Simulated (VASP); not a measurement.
# Re (Fm-3m) in VASP: notebook, part 2 of 2

VASP 6.6.1. The steps go on from the part before.

### Step 3. Single point, r2SCAN

The input, POSCAR:

```
Re
1.0
    0.0000000000      1.9467225522      1.9467225522
    1.9467225522      0.0000000000      1.9467225522
    1.9467225522      1.9467225522      0.0000000000
Re
1
Direct
    0.0000000000      0.0000000000      0.0000000000
```

The input, INCAR.step1:

```
  ALGO = Normal
  EDIFF = 1E-4
  ENCUT = 520
  GGA = PE
  ISMEAR = 0
  LASPH = T
  LCHARG = F
  LREAL = F
  LWAVE = T
  NBANDS = 10
  NELM = 100
  PREC = Accurate
  SIGMA = 0.1
```

The input, INCAR.step2:

```
  ALGO = Normal
  EDIFF = 1E-7
  ENCUT = 520
  ISIF = 2
  ISMEAR = 0
  ISTART = 1
  LASPH = T
  LCHARG = F
  LMIXTAU = T
  LREAL = F
  LWAVE = F
  METAGGA = R2SCAN
  NBANDS = 10
  NELM = 100
  PREC = Accurate
  SIGMA = 0.1
```

The input, KPOINTS:

```
k-points
0
Gamma
  18 18 18
```

Potentials or basis: VASP PAW PBE potentials, release 64 (Re).

Started as:

```bash
cat potpaw_PBE.64/Re/POTCAR > POTCAR
cp INCAR.step1 INCAR
mpirun -np 1 vasp_std > vasp.out
cp INCAR.step2 INCAR
mpirun -np 1 vasp_std > vasp.out
```

Run time: 2.1 min. Hardware: 1 thread of Oxide Virtual Turin-like, shared host; peak memory 0.12 GiB.

It converged, with:

* Free energy: -52.3923 eV
* Pressure: 0.0 GPa
* Band gap on the k mesh: zero (an odd number of electrons rules out a gap without spin polarisation)

Levels at points of the mesh, in eV from the Fermi level:
```csv
k point,band 1,band 2,band 3,band 4,band 5,band 6,band 7,band 8
"(0.00, 0.00, 0.00)",-10.62,-2.01,-2.01,-2.01,1.38,1.38,14.51,20.60
"(0.50, 0.00, 0.00)",-7.20,-2.18,-2.18,0.10,3.94,3.94,10.44,14.01
"(0.50, 0.50, 0.00)",-7.10,-6.26,2.82,3.95,4.66,4.66,12.88,12.88
```

Caveat: the PAW data sets were made with another functional, which shifts forces and pressure a little; spin-orbit coupling is left out, which moves the levels of the heavy elements.

### Step 4. Single point, r2SCAN (15.20 Å³/atom)

This run uses another cell than the first one, of 15.20 Å³/atom.

The input, POSCAR:

```
Re
1.0
    0.0000000000      1.9659982865      1.9659982865
    1.9659982865      0.0000000000      1.9659982865
    1.9659982865      1.9659982865      0.0000000000
Re
1
Direct
    0.0000000000      0.0000000000      0.0000000000
```

The input, INCAR.step1:

```
ALGO     = Normal         # electronic algorithm
EDIFF    = 1E-4           # SCF threshold, eV
ENCUT    = 520            # plane-wave cutoff, eV
GGA      = PE             # functional
ISMEAR   = 0              # smearing method
LASPH    = True           # aspherical terms in the spheres
LCHARG   = False          # write CHGCAR
LREAL    = False          # projectors in reciprocal space
LWAVE    = True           # write WAVECAR
NBANDS   = 10             # bands
NELM     = 80             # most SCF steps
PREC     = Accurate       # precision mode
SIGMA    = 0.1            # smearing width, eV
```

The input, INCAR.step2:

```
ALGO     = Normal         # electronic algorithm
EDIFF    = 1E-6           # SCF threshold, eV
ENCUT    = 520            # plane-wave cutoff, eV
ISIF     = 2              # what is computed and relaxed
ISMEAR   = 0              # smearing method
ISTART   = 1            
LASPH    = True           # aspherical terms in the spheres
LCHARG   = False          # write CHGCAR
LMIXTAU  = True         
LREAL    = False          # projectors in reciprocal space
LWAVE    = False          # write WAVECAR
METAGGA  = R2SCAN         # meta-GGA
NBANDS   = 10             # bands
NELM     = 80             # most SCF steps
PREC     = Accurate       # precision mode
SIGMA    = 0.1            # smearing width, eV
```

KPOINTS is that of step 3.

Potentials or basis: VASP PAW PBE potentials, release 64 (Re).

Started as:

```bash
cat potpaw_PBE.64/Re/POTCAR > POTCAR
cp INCAR.step1 INCAR
mpirun -np 1 vasp_std > vasp.out
cp INCAR.step2 INCAR
mpirun -np 1 vasp_std > vasp.out
```

OUTCAR:

```text
EDIFF = 1E-6
   ENCUT = 520
   ISIF = 2
   ISMEAR = 0
   ISTART = 1
   LASPH = True
   LREAL = False
   METAGGA = R2SCAN
   NELM = 80
   PREC = Accurate

 ion  position               nearest neighbor table
   1  0.000  0.000  0.000-

  LATTYP: Found a face centered cubic cell.
 ALAT       =     3.9319965730

  Lattice vectors:

 A1 = (   0.0000000000,   1.9659982865,   1.9659982865)
 A2 = (   1.9659982865,   0.0000000000,   1.9659982865)
 A3 = (   1.9659982865,   1.9659982865,   0.0000000000)
[... 491 lines left out ...]
     10      32.0177      0.00000

 [... further k-points ...]

------------------------ aborting loop because EDIFF is reached ----------------------------------------

  FORCE on cell =-STRESS in cart. coord.  units (eV):
  Direction    XX          YY          ZZ          XY          YZ          ZX
  --------------------------------------------------------------------------------------
  -------------------------------------------------------------------------------------
  Total       -1.0383005     -1.0383005     -1.0383005     -0.0000000     -0.0000000      0.0000000
  in kB     -109.4596969   -109.4596969   -109.4596969     -0.0000000     -0.0000000      0.0000000
  external PRESSURE =    -109.4596969 kB  Pullay stress =       0.0000000 kB

 VOLUME and BASIS-vectors are now :
 -----------------------------------------------------------------------------
  energy-cutoff  :      520.00
  volume of cell :       15.20
      direct lattice vectors                 reciprocal lattice vectors
     0.000000000  1.965998287  1.965998287    -0.254323721  0.254323721  0.254323721
     1.965998287  0.000000000  1.965998287     0.254323721 -0.254323721  0.254323721
     1.965998287  1.965998287  0.000000000     0.254323721  0.254323721 -0.254323721

 POSITION                                       TOTAL-FORCE (eV/Angst)
 -----------------------------------------------------------------------------------
      0.00000      0.00000      0.00000         0.000000      0.000000      0.000000
 -----------------------------------------------------------------------------------
    total drift:                               -0.000000      0.000000     -0.000000

  FREE ENERGIE OF THE ION-ELECTRON SYSTEM (eV)
  ---------------------------------------------------
  free  energy   TOTEN  =       -52.3771034048 eV

  energy  without entropy=      -52.3727537646  energy(sigma->0) =      -52.37492858
```

It took 2.6 min on 1 thread of Oxide Virtual Turin-like, shared host; peak memory 0.13 GiB.

Results:

| Property | Result |
| --- | --- |
| Free energy | -52.3771 eV |
| Pressure | -10.9 GPa |
| Band gap on the k mesh | zero (an odd number of electrons rules out a gap without spin polarisation) |

Caveat: the cell stands under tension; the PAW data sets were made with another functional, which shifts forces and pressure a little; spin-orbit coupling is left out, which moves the levels of the heavy elements.

### Step 5. Single point, r2SCAN (15.64 Å³/atom)

This run uses another cell than the first one, of 15.64 Å³/atom.

The input, POSCAR:

```
Re
1.0
    0.0000000000      1.9849032759      1.9849032759
    1.9849032759      0.0000000000      1.9849032759
    1.9849032759      1.9849032759      0.0000000000
Re
1
Direct
    0.0000000000      0.0000000000      0.0000000000
```

The input, INCAR.step1:

```
SYSTEM = Re
ALGO = Normal
EDIFF = 1E-4
ENCUT = 520
GGA = PE
ISMEAR = 0
LASPH = .TRUE.
LCHARG = .FALSE.
LREAL = .FALSE.
LWAVE = .TRUE.
NBANDS = 10
NELM = 80
PREC = Accurate
SIGMA = 0.1
```

The input, INCAR.step2:

```
SYSTEM = Re
ALGO = Normal
EDIFF = 1E-6
ENCUT = 520
ISIF = 2
ISMEAR = 0
ISTART = 1
LASPH = .TRUE.
LCHARG = .FALSE.
LMIXTAU = .TRUE.
LREAL = .FALSE.
LWAVE = .FALSE.
METAGGA = R2SCAN
NBANDS = 10
NELM = 80
PREC = Accurate
SIGMA = 0.1
```

The input, KPOINTS:

```
k-points
0
G
  18 18 18
  0 0 0
```

Started as:

```bash
cat potpaw_PBE.64/Re/POTCAR > POTCAR
cp INCAR.step1 INCAR
mpirun -np 1 vasp_std > vasp.out
cp INCAR.step2 INCAR
mpirun -np 1 vasp_std > vasp.out
```

Run time: 2.4 min. Hardware: 1 thread of Oxide Virtual Turin-like, shared host; peak memory 0.14 GiB.

Results (log left out):

```yaml
Free_energy: -52.3341 eV
Pressure: -20.2 GPa
Band_gap_on_the_k_mesh: zero (an odd number of electrons rules out a gap without spin polarisation)
```

Levels at points of the mesh, in eV from the Fermi level:
```tsv
k point	band 1	band 2	band 3	band 4	band 5	band 6	band 7	band 8	band 9
(0.00, 0.00, 0.00)	-10.20	-1.86	-1.86	-1.86	1.26	1.26	14.46	20.21	20.21
(0.50, 0.00, 0.00)	-6.77	-1.99	-1.99	0.01	3.60	3.60	9.58	13.95	20.40
(0.50, 0.50, 0.00)	-6.57	-5.78	2.57	3.60	4.25	4.25	12.39	12.39	12.66
```

Caveat: the cell stands under tension; the PAW data sets were made with another functional, which shifts forces and pressure a little; spin-orbit coupling is left out, which moves the levels of the heavy elements.

### Step 6. Relaxation of cell and atoms, r2SCAN

This run uses another cell than the first one, of 14.72 Å³/atom.

The input, POSCAR:

```
Re
1.0
    0.0000000000      1.9452598007      1.9452598007
    1.9452598007      0.0000000000      1.9452598007
    1.9452598007      1.9452598007      0.0000000000
Re
1
Direct
    0.0000000000      0.0000000000      0.0000000000
```

The input, INCAR.step1:

```
PREC = Accurate ; ENCUT = 600
ISMEAR = 0 ; SIGMA = 0.1
LREAL = False ; LASPH = True
NELM = 80 ; GGA = PE
ALGO = Normal ; EDIFF = 1E-4
LWAVE = True ; LCHARG = False
```

The input, INCAR.step2:

```
PREC = Accurate ; ENCUT = 600
EDIFF = 1E-7 ; ISMEAR = 0
SIGMA = 0.1 ; LREAL = False
LASPH = True ; NELM = 80
ALGO = Normal ; ISIF = 3
LWAVE = False ; LCHARG = False
METAGGA = R2SCAN ; LMIXTAU = True
IBRION = 2 ; NSW = 100
EDIFFG = -0.005 ; ISTART = 1
```

The input, KPOINTS:

```
Automatic mesh
0
Gamma
  18 18 18
```

Potentials or basis: VASP PAW PBE potentials, release 64 (Re).

Started as:

```bash
cat potpaw_PBE.64/Re/POTCAR > POTCAR
cp INCAR.step1 INCAR
mpirun -np 1 vasp_std > vasp.out
cp INCAR.step2 INCAR
mpirun -np 1 vasp_std > vasp.out
```

Wall time 5.3 min (1 thread of Oxide Virtual Turin-like, shared host); peak memory 0.14 GiB.

It converged, with:

* Free energy: -52.3932 eV
* Relaxed volume: 14.76 Å³/atom
* Relaxed cell: a = 2.753 Å, b = 2.753 Å, c = 2.753 Å, α = 60.00°, β = 60.00°, γ = 60.00°
* Space group after relaxing (to 0.1 Å): Fm-3m (No. 225)
* Energy gained by relaxing: 0.1 meV/atom
* Ionic steps: 3
* Pressure after relaxing: 0.0 GPa
* Band gap on the k mesh: zero (an odd number of electrons rules out a gap without spin polarisation)

Step by step:
| step | energy change (eV) | largest force (eV/Å) | pressure (GPa) | volume (Å³) |
| --- | --- | --- | --- | --- |
| 1 | 0.0000 | 0.0000 | 0.97 | 14.72 |
| 2 | 0.0019 | 0.0000 | -3.99 | 14.91 |
| 3 | -0.0001 | 0.0000 | 0.03 | 14.76 |

Final structure:
```xyz
1
Lattice="0.0000 1.9468 1.9468 1.9468 0.0000 1.9468 1.9468 1.9468 0.0000" Properties=species:S:1:pos:R:3 pbc="T T T"
Re    0.0000    0.0000    0.0000
```

Levels at points of the mesh, in eV from the Fermi level:
| k point | band 1 | band 2 | band 3 | band 4 | band 5 | band 6 | band 7 |
| --- | --- | --- | --- | --- | --- | --- | --- |
| (0.00, 0.00, 0.00) | -10.62 | -2.01 | -2.01 | -2.01 | 1.38 | 1.38 | 14.51 |
| (0.50, 0.00, 0.00) | -7.20 | -2.17 | -2.17 | 0.10 | 3.94 | 3.94 | 10.44 |
| (0.50, 0.50, 0.00) | -7.10 | -6.26 | 2.82 | 3.95 | 4.66 | 4.66 | 12.88 |

Caveat: the PAW data sets were made with another functional, which shifts forces and pressure a little; spin-orbit coupling is left out, which moves the levels of the heavy elements.

### Step 7. The runs side by side

| task | cell | cutoff (eV) | gap on the mesh (eV) | pressure (GPa) |
| --- | --- | --- | --- | --- |
| single point | a = 2.753 Å, angles 60.0°, 1 atom | 520 | none | 0.0 |
| single point | a = 2.780 Å, angles 60.0°, 1 atom | 520 | none | -10.9 |
| single point | a = 2.807 Å, angles 60.0°, 1 atom | 520 | none | -20.2 |
| relaxation of cell and atoms | relaxed from a = 2.751 Å, angles 60.0°, 1 atom | 600 | none | 0.0 |

Alike in all rows: level r2SCAN; potentials or basis VASP PAW PBE potentials, release 64 (Re); no spin polarisation; k mesh 18 × 18 × 18; smearing gaussian 0.1 eV.

Caveats: the PAW data sets were made with another functional, which shifts forces and pressure a little; spin-orbit coupling is left out, which moves the levels of the heavy elements; the cell stands under tension (at least some runs).

Absolute energies hang on the potentials; compare differences alone.
